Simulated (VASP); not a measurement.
# Al2O3 (P-4m2) in VASP: relaxation of cell and atoms with PBE

Aim: the relaxation of cell and atoms of Al2O3 with PBE.

All numbers are computed with VASP 6.6.1; they aren't measurements. Logs are shortened: lines on timing, memory, paths and dates and some standing lists are left out, and cuts for length are marked.

**1. The cell of the first run**

It takes space group P-4m2 (No. 115, tetragonal). The conventional cell has a = 4.358 Å, b = 4.358 Å, c = 3.667 Å, α = 90.00°, β = 90.00°, γ = 90.00°. Al (site symmetry -4m2) has 6 O at 1.83 to 2.18 Å within 2.4 Å. Within 3.7 Å of Al (site symmetry -4m2) lie 12 O at 2.79 to 3.08 Å and 10 Al at 3.59 to 3.67 Å. O (site symmetry -4m2) has 2 Al at 1.83 Å within 2.4 Å. O (site symmetry 2mm) has 6 Al at 2.18 to 2.91 Å and 8 O at 2.79 to 3.09 Å within 3.1 Å.

The cell was generated, and may not be a known phase.

**2. Relaxation of cell and atoms, PBE**

Input file INCAR:

```
  PREC = Accurate
  ENCUT = 1340
  EDIFF = 1E-7
  ISMEAR = 0
  SIGMA = 0.1
  LREAL = False
  LASPH = True
  NELM = 120
  ALGO = Normal
  ISIF = 3
  LWAVE = False
  LCHARG = False
  GGA = PE
  IBRION = 2
  NSW = 90
  EDIFFG = -0.04
  GGA_COMPAT = False
  NELMIN = 4
```

Input file KPOINTS:

```
regular mesh
0
Gamma
  4 4 6
```

Input file POSCAR:

```
Al2O3
1.0
    4.3577205600      0.0000000000      0.0000000000
    0.0000000000      4.3577205600      0.0000000000
    0.0000000000      0.0000000000      3.6667896600
Al O
2 3
Direct
    0.0000000000      0.0000000000      0.5000000000
    0.5000000000      0.5000000000      0.0000000000
    0.0000000000      0.0000000000      0.0000000000
    0.0000000000      0.5000000000      0.4759434000
    0.5000000000      0.0000000000      0.5240566000
```

Potentials or basis: VASP PAW PBE potentials, release 64 (Al, O_h).

Command:

```bash
> cat potpaw_PBE.64/Al/POTCAR potpaw_PBE.64/O_h/POTCAR > POTCAR
> mpirun -np 1 vasp_std > vasp.out
```

OUTCAR:

```text
PREC = Accurate
   ENCUT = 1340
   EDIFF = 1E-7
   ISMEAR = 0
   LREAL = False
   LASPH = True
   NELM = 120
   ISIF = 3
   GGA = PE
   IBRION = 2
   NSW = 90
   EDIFFG = -0.04
   NELMIN = 4

 ion  position               nearest neighbor table
   1  0.000  0.000  0.500-   3 1.83   3 1.83   5 2.18   4 2.18   4 2.18   5 2.18
   2  0.500  0.500  0.000-
   3  0.000  0.000  0.000-   1 1.83   1 1.83
   4  0.000  0.500  0.476-   1 2.18   1 2.18
   5  0.500  0.000  0.524-   1 2.18   1 2.18

  LATTYP: Found a simple tetragonal cell.
 ALAT       =     4.3577205600
 C/A-ratio  =     0.8414467173

  Lattice vectors:

 A1 = (   4.3577205600,   0.0000000000,   0.0000000000)
 A2 = (   0.0000000000,   4.3577205600,   0.0000000000)
 A3 = (   0.0000000000,   0.0000000000,   3.6667896600)

Analysis of symmetry for initial positions (statically):
=====================================================================
 Subroutine PRICEL returns:
 Original cell was already a primitive cell.

 Routine SETGRP: Setting up the symmetry group for a
 simple tetragonal supercell.

 Subroutine GETGRP returns: Found  8 space group operations
 (whereof  8 operations were pure point group operations)
 out of a pool of 16 trial point group operations.

The static configuration has the point symmetry D_2d.

Analysis of symmetry for dynamics (positions and initial velocities):
=====================================================================
 Subroutine PRICEL returns:
 Original cell was already a primitive cell.

 Routine SETGRP: Setting up the symmetry group for a
 simple tetragonal supercell.

 Subroutine GETGRP returns: Found  8 space group operations
 (whereof  8 operations were pure point group operations)
 out of a pool of 16 trial point group operations.

The dynamic configuration has the point symmetry D_2d.

 Subroutine INISYM returns: Found  8 space group operations
 (whereof  8 operations are pure point group operations),
 and found     1 'primitive' translations

----------------------------------------------------------------------------------------

                                     Primitive cell

  volume of cell :      69.6313

  direct lattice vectors                    reciprocal lattice vectors
     4.357720560  0.000000000  0.000000000     0.229477771  0.000000000  0.000000000
     0.000000000  4.357720560  0.000000000     0.000000000  0.229477771  0.000000000
     0.000000000  0.000000000  3.666789660     0.000000000  0.000000000  0.272718125

  length of vectors
     4.357720560  4.357720560  3.666789660     0.229477771  0.229477771  0.272718125

  position of ions in fractional coordinates (direct lattice)
     0.000000000  0.000000000  0.500000000
     0.500000000  0.500000000  0.000000000
     0.000000000  0.000000000  0.000000000
     0.000000000  0.500000000  0.475943400
     0.500000000  0.000000000  0.524056600

  ion indices of the primitive-cell ions
   primitive index   ion index
                 1           1
                 2           2
                 3           3
                 4           4
                 5           5

----------------------------------------------------------------------------------------

 KPOINTS: regular mesh

Automatic generation of k-mesh.
 Grid dimensions read from file:
 generate k-points for:    4    4    6

 Generating k-lattice:

  Cartesian coordinates                     Fractional coordinates (reciprocal lattice)
     0.057369443  0.000000000  0.000000000     0.250000000  0.000000000  0.000000000
     0.000000000  0.057369443  0.000000000     0.000000000  0.250000000  0.000000000
     0.000000000  0.000000000  0.045453021     0.000000000  0.000000000  0.166666667

  Length of vectors
     0.057369443  0.057369443  0.045453021

  Shift w.r.t. Gamma in fractional coordinates (k-lattice)
     0.000000000  0.000000000  0.000000000

 Subroutine IBZKPT returns following result:
 ===========================================

 Found     24 irreducible k-points:

 Following reciprocal coordinates:
            Coordinates               Weight
  0.000000  0.000000  0.000000      1.000000
  0.250000  0.000000  0.000000      4.000000
  0.500000  0.000000  0.000000      2.000000
  0.250000  0.250000  0.000000      4.000000
  0.500000  0.250000  0.000000      4.000000
  0.500000  0.500000  0.000000      1.000000
[... 16 lines left out ...]
  0.500000  0.250000  0.500000      4.000000
  0.500000  0.500000  0.500000      1.000000
   k-points           NKPTS =     24   k-points in BZ     NKDIM =     24   number of bands    NBANDS=     16
   number of dos      NEDOS =    301   number of ions     NIONS =      5
   total plane-waves  NPLWV = 139968
   dimension x,y,z NGX =    54 NGY =   54 NGZ =   48
   dimension x,y,z NGXF=   108 NGYF=  108 NGZF=   96
   ions per type =               2   3
   NGX,Y,Z   is equivalent  to a cutoff of  20.60, 20.60, 21.76 a.u.
   NGXF,Y,Z  is equivalent  to a cutoff of  41.20, 41.20, 43.52 a.u.
 SYSTEM =  unknown system
   PREC   = accura    normal or accurate (medium, high low for compatibility)
   ISTART =      0    job   : 0-new  1-cont  2-samecut
   ICHARG =      2    charge: 1-file 2-atom 10-const
   ISPIN  =      1    spin polarized calculation?
   LNONCOLLINEAR =      F non collinear calculations
   LSORBIT =      F    spin-orbit coupling
   LASPH  =      T    aspherical Exc in radial PAW
   ENCUT  = 1340.0 eV  98.49 Ry    9.92 a.u.  13.01 13.01 10.94*2*pi/ulx,y,z
   NELM   =    120;   NELMIN=  4; NELMDL= -5     # of ELM steps
   EDIFF  = 0.1E-06   stopping-criterion for ELM
   LREAL  =      F    real-space projection
   EDIFFG = -.4E-01   stopping-criterion for IOM
   NSW    =     90    number of steps for IOM
   IBRION =      2    ionic relax: 0-MD 1-quasi-New 2-CG
   NFREE  =      1    steps in history (QN), initial steepest desc. (CG)
   ISIF   =      3    stress and relaxation
   ISYM   =      2    0-nonsym 1-usesym 2-fastsym
   POTIM  = 0.5000    time-step for ionic-motion
   TEBEG  =    0.0;   TEEND  =   0.0 temperature during run
   PSTRESS=    0.0 pullay stress
   NELECT =      24.0000    total number of electrons
   NUPDOWN=      -1.0000    fix difference up-down
   EMIN   =  10.00;   EMAX   =-10.00  energy-range for DOS
   EFERMI =   0.00;   METHOD = LEGACY
   ISMEAR =     0;   SIGMA  =   0.10  broadening in eV -4-tet -1-fermi 0-gaus
   EFERMI_NEDOS =   21; number of points for ismear=-14 and -15
   IALGO  =     38    algorithm
   IMIX   =      4    mixing-type and parameters
     AMIX     =   0.40;   BMIX     =  1.00
     AMIX_MAG =   1.60;   BMIX_MAG =  1.00
  volume/ion in A,a.u.               =      13.93        93.98
  Fermi-wavevector in a.u.,A,eV,Ry     =   1.147828  2.169081 17.925815  1.317510
  Thomas-Fermi vector in A             =   2.284506
   LORBIT       =      0    0 simple, 1 ext, 2 COOP (PROOUT), +10 PAW based schemes
   GGA     = PE    functional components
   LHFCALC =     F    Hartree Fock is set to
   AEXX    =    0.0000 exact exchange contribution
   IVDW    =     0    specifies the selected vdW correction
   LEPSILON=     F    determine dielectric tensor
   LRPA    =     F    only Hartree local field effects (RPA)
 conjugate gradient relaxation of ions
 non-spin polarized calculation
 Gauss-broadening in eV      SIGMA  =   0.10
  energy-cutoff  :     1340.00
  volume of cell :       69.63
 maximum number of plane-waves:      7828
 NGX is ok and might be reduce to    54

--------------------------------------- Ionic step        1  -------------------------------------------

 number of electron      24.0000001 magnetization

 Free energy of the ion-electron system (eV)
  ---------------------------------------------------
  ext. energy  EPLUGINS =         0.00000000
  ---------------------------------------------------
  free energy    TOTEN  =       -28.43736051 eV

  energy without entropy =      -28.42619969  energy(sigma->0) =      -28.43178010

 E-fermi :   2.9069     XC(G=0):  -9.6379

 val. band max:        2.9048388276   @ k =   0.5000   0.5000   0.3333
 cond. band min:       3.0022916898   @ k =   0.5000   0.0000   0.5000
 fundamental gap:      0.0974528622
 Fermi energy:         2.9069000457

 k-point     1 :       0.0000    0.0000    0.0000
  band No.  band energies     occupation
      1     -14.3685      2.00000
      2     -12.8917      2.00000
      3     -12.8022      2.00000
      4      -1.1365      2.00000
      5      -1.1365      2.00000
      6      -1.0222      2.00000
[... 8 lines left out ...]
     15       9.3181      0.00000
     16       9.3181      0.00000
[... 545 lines left out ...]
  FREE ENERGIE OF THE ION-ELECTRON SYSTEM (eV)
  ---------------------------------------------------
  free  energy   TOTEN  =       -31.0469975476 eV

  energy  without entropy=      -31.0415250054  energy(sigma->0) =      -31.04426128

[... ionic steps 4 to 28 ...]

--------------------------------------- Ionic step       29  -------------------------------------------

 number of electron      24.0000000 magnetization

------------------------ aborting loop because EDIFF is reached ----------------------------------------

  FORCE on cell =-STRESS in cart. coord.  units (eV):
  Direction    XX          YY          ZZ          XY          YZ          ZX
  --------------------------------------------------------------------------------------
  -------------------------------------------------------------------------------------
  Total        0.0046126      0.0046126     -0.0780557      0.0000000     -0.0000000      0.0000000
  in kB        0.1562629      0.1562629     -2.6443112      0.0000000     -0.0000000      0.0000000
  external PRESSURE =      -0.7772618 kB  Pullay stress =       0.0000000 kB
[... 63 lines left out ...]
  energy  without entropy=      -33.7099624814  energy(sigma->0) =      -33.70996248

--------------------------------------- Ionic step       31  -------------------------------------------

 number of electron      24.0000000 magnetization

 Free energy of the ion-electron system (eV)
  ---------------------------------------------------
  ext. energy  EPLUGINS =         0.00000000
  ---------------------------------------------------
  free energy    TOTEN  =       -33.71010811 eV

  energy without entropy =      -33.71010811  energy(sigma->0) =      -33.71010811

 E-fermi :   7.2011     XC(G=0): -11.1757

 val. band max:        6.7457257668   @ k =   0.0000   0.0000   0.0000
 cond. band min:       8.7153915273   @ k =   0.0000   0.0000   0.0000
 fundamental gap:      1.9696657605
 Fermi energy:         7.2010975144

 k-point     1 :       0.0000    0.0000    0.0000
  band No.  band energies     occupation
      1     -12.9572      2.00000
      2     -11.1091      2.00000
      3     -10.8019      2.00000
      4       1.7641      2.00000
      5       2.1565      2.00000
      6       3.1588      2.00000
[... 8 lines left out ...]
     15      13.6243      0.00000
     16      16.1713      0.00000
[... 467 lines left out ...]
  FREE ENERGIE OF THE ION-ELECTRON SYSTEM (eV)
  ---------------------------------------------------
  free  energy   TOTEN  =       -33.7101081089 eV

  energy  without entropy=      -33.7101081089  energy(sigma->0) =      -33.71010811

 reached required accuracy - stopping structural energy minimisation
```

Wall time 40 min (1 thread of Intel Xeon Platinum 8259CL at 2.50GHz (Skylake/Cascade Lake), shared host); peak memory 0.48 GiB.

Results:

```yaml
Free_energy: -33.7101 eV
Relaxed_volume: 9.45 Å³/atom
Relaxed_cell: a = 2.845 Å, b = 2.845 Å, c = 5.842 Å, α = 90.00°, β = 90.00°, γ = 90.00°
Space_group_after_relaxing_to_0.1_Å: P-4m2 (No. 115)
Energy_gained_by_relaxing: 1054.5 meV/atom
Ionic_steps: 31
Pressure_after_relaxing: -0.1 GPa
Largest_force_after_relaxing: 0.006 eV/Å
Band_gap_on_the_k_mesh: 1.97 eV
```

Forces in eV/Å, atoms in the order of the input:
```
Al   0.000  0.000  0.000
Al   0.000  0.000  0.000
O    0.000  0.000  0.000
O    0.000  0.000  0.006
O    0.000  0.000 -0.006
```

Stress tensor (GPa, compression positive):
```
-0.11  0.00  0.00
 0.00 -0.11  0.00
 0.00  0.00  0.01
```

The path:
```
step  energy change (eV)  largest force (eV/Å)  pressure (GPa)  volume (Å³)
   1              0.0000                0.0718          -28.16        69.63
   2             -2.6044                0.1531            5.19        47.74
   3             -2.6096                0.1458            2.43        48.46
   4             -3.1101                0.6118           10.30        45.26
   5             -3.1101                0.6125           10.32        45.25
   6             -3.2154                0.7068           -5.29        48.92
   7             -3.2242                0.6903           -2.22        48.07
   8             -3.2837                0.7429           -2.07        48.00
   9             -3.4572                0.5816           -1.58        47.77
  10             -3.4675                1.0987            1.34        47.19
  11             -3.5467                0.0395           -0.71        47.54
  12             -3.5512                0.1736           -0.34        47.46
  13             -3.5764                0.0485            1.83        47.09
  14             -3.5797                0.2481            6.42        46.38
  15             -3.5863                0.2771            6.23        46.47
  16             -3.6078                0.3655            5.74        46.74
  17             -3.6638                0.5424            5.04        47.24
  18             -3.8600                0.8597            4.14        48.06
  19             -4.5928                1.0229            1.13        48.97
  20             -4.5687                1.5337          -14.27        48.29
  21             -5.0472                0.2443           -3.29        49.10
  22             -5.0718                1.0684          -11.37        48.71
  23             -5.2029                0.2373           -6.27        49.05
  24             -5.2225                0.3914           -7.29        49.00
  25             -5.2156                0.3172           -6.80        49.02
  26             -5.2353                0.6128            6.87        46.25
  27             -5.2601                0.1935            0.67        47.40
  28             -5.2715                0.0968            0.14        47.33
  29             -5.2726                0.0551           -0.08        47.29
  30             -5.2726                0.0581           -0.06        47.30
  31             -5.2727                0.0062           -0.07        47.27
```

Final structure:
```
CELL_PARAMETERS angstrom
2.84464 0.00000 0.00000
0.00000 2.84464 0.00000
0.00000 0.00000 5.84191
ATOMIC_POSITIONS crystal
Al 0.00000 0.00000 0.50000
Al 0.50000 0.50000 0.00000
O 0.00000 0.00000 0.00000
O 0.00000 0.50000 0.32837
O 0.50000 0.00000 0.67163
```

Caveat: the volume moved by over 15 % at a fixed basis, so the end points are rough.
